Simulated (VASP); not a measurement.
# Hf3Si2: single point with PBE

Crystal: Hf3Si2.

```
Hf Si
1.0
     4.39800    0.00000    0.00000
     0.00000    4.39800    0.00000
     0.00000    0.00000    4.39800
Hf Si
3 2
Cartesian
  2.1990 0.0000 0.0000
  0.0000 2.1990 0.0000
  0.0000 0.0000 2.1990
  2.1990 2.1990 2.1990
  0.0000 0.0000 0.0000
```

```json
{"Program": "VASP 6.6.1", "Task": "single point", "Functional": "PBE", "Potentials or basis": "VASP PAW PBE potentials, release 64 (Hf_pv, Si)", "Cutoff": "520 eV", "k mesh": "4 × 4 × 4", "Occupations": "gaussian, width 0.1 eV", "Spin": "no spin polarisation"}
```

The pressure is 44.0 GPa. The band gap on the k mesh is zero (band 19 reaches 7.52 eV, above the bottom of band 20 at 6.92 eV).

Levels at points of the mesh, in eV from the Fermi level:
| k point | band 15 | band 16 | band 17 | band 18 | band 19 | band 20 | band 21 | band 22 | band 23 | band 24 |
| --- | --- | --- | --- | --- | --- | --- | --- | --- | --- | --- |
| (0.00, 0.00, 0.00) | -2.44 | -2.44 | -1.44 | -1.44 | -1.44 | 1.94 | 1.94 | 1.94 | 2.01 | 2.18 |
| (0.50, 0.00, 0.00) | -2.78 | -2.51 | -1.91 | -1.91 | -0.56 | 0.99 | 1.13 | 1.35 | 1.35 | 1.71 |
| (0.50, 0.50, 0.00) | -2.97 | -2.96 | -2.85 | -0.62 | -0.62 | 0.48 | 0.95 | 0.95 | 2.42 | 2.51 |
| (0.50, 0.50, 0.50) | -2.45 | -2.45 | -2.45 | 0.26 | 0.26 | 0.26 | 0.79 | 0.79 | 0.79 | 3.02 |

Wall time 17 s on 1 thread of AMD EPYC 9R45 96-Core Processor (Zen 5), with other jobs on the host, peak memory 0.17 GiB.

Caveat: spin-orbit coupling is left out, which moves the levels of the heavy elements.
